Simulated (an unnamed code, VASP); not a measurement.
Zr5N2 in VASP and in the unnamed code

```
Zr N
1.0
     3.27273   -0.00004   -0.00211
    -1.63653    2.82901   -0.01083
    -0.00733   -0.05368   13.22464
Zr N
5 2
Cartesian
  1.6333 0.8938 10.5289
  -0.0046 1.8269 7.9940
  -0.0044 1.8815 2.6828
  1.6334 0.9484 5.2177
  0.0000 0.0000 0.0000
  -1.6401 2.7751 9.2171
  3.2690 0.0002 3.9946
```

Change from the starting cell: cell x1, atoms moved at random (sigma 0.05 Å) and cell strained at random (1.5 %), then relaxed without symmetry.

Alike in both runs: functional PBE; k mesh 6 × 6 × 2; occupations gaussian, width 0.2 eV; no spin polarisation.

The unnamed code relaxed the structure, and its values are those at the end. VASP's run is a single point on that final structure, the one shown.

|  | VASP | unnamed code |
| --- | --- | --- |
| version | VASP 6.6.1 | unnamed code |
| potentials or method | VASP PAW PBE potentials, release 64 (Zr_sv, N) | scalar-relativistic, plane waves, PAW |
| plane-wave cutoff (eV) | 520 | 420 |
| valence electrons in the cell | 70 | 70 |

|  | VASP | unnamed code | unnamed code less VASP |
| --- | --- | --- | --- |
| gap on the k mesh at the Fermi level (eV) | none | none | - |
| pressure (GPa) | 0.1 | 0.0 | -0.11 |
| rms of the force components (eV/Å) | 0.008 | 0.002 | -0.0062 |

A gap of «none» marks a metal or a gap that the smearing closes.

The k mesh is coarse, so the values compare programs but aren't converged.

Time and hardware:

|  | VASP | unnamed code |
| --- | --- | --- |
| wall time | not given | 65 s |
| run on | 1 core | 1 thread |
| processor | Intel Xeon 6975P-C (Granite Rapids) | Intel Xeon 6975P-C (Granite Rapids) |
| launch command | `mpirun -np 1 vasp_std > vasp.out` | `dft run input.yaml --threads 1 --pin off --max-ram 2560MiB --backend cpu --events-out ev --progress --plain --runs-dir out` |

Each run was timed once on a host shared with other jobs, which can slow it. The unnamed code's time covers its whole relaxation, of 6 steps. The unnamed code was a development build.
